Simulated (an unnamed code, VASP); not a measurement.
Two plane-wave programs on SnSe

```
Sn Se
1.0
     0.00000    3.36398    3.36398
     3.36398    0.00000    3.36398
     3.36398    3.36398    0.00000
Sn Se
1 1
Direct
  0.00000 0.00000 0.00000
  0.25000 0.25000 0.25000
```

Alike in both runs: task single point; functional HSE06; k mesh 4 × 4 × 4; occupations gaussian, width 0.001 eV; no spin polarisation.

```csv
,VASP,unnamed code
version,VASP 6.6.1,unnamed code
potentials or method,"VASP PAW PBE potentials, release 64 (Sn_d, Se)",plane waves
plane-wave cutoff (eV),520,420
valence electrons in the cell,20,30
```

VASP gave:

| Item | Value |
| --- | --- |
| gap on the k mesh at the Fermi level (eV) | 0.31 |
| pressure (GPa) | 0.1 |

Question: Which values does the unnamed code return?

Answer: gap on the k mesh at the Fermi level (eV): 0.30; pressure (GPa): 0.1.

With one functional, cell and mesh, what is left measures potentials, basis and numerics. VASP's potentials hold 20 valence electrons a cell and the unnamed code's 30, so a difference there can come from the potentials and not from the codes. The unnamed code's warnings: stress exchange threshold loose, stress scf threshold loose.

Time and hardware:

- unnamed code: 16 s of wall time on 4 threads of an Arm Neoverse N1, started by `dft run input.yaml --threads 4 --pin off --max-ram 3686MiB --backend cpu --events-out ev --progress --plain --runs-dir out`.

Each run was timed once on a shared host, so it is rough. A time includes anything else that the run computed. The unnamed code was a development build. These times show the scale of the cost.
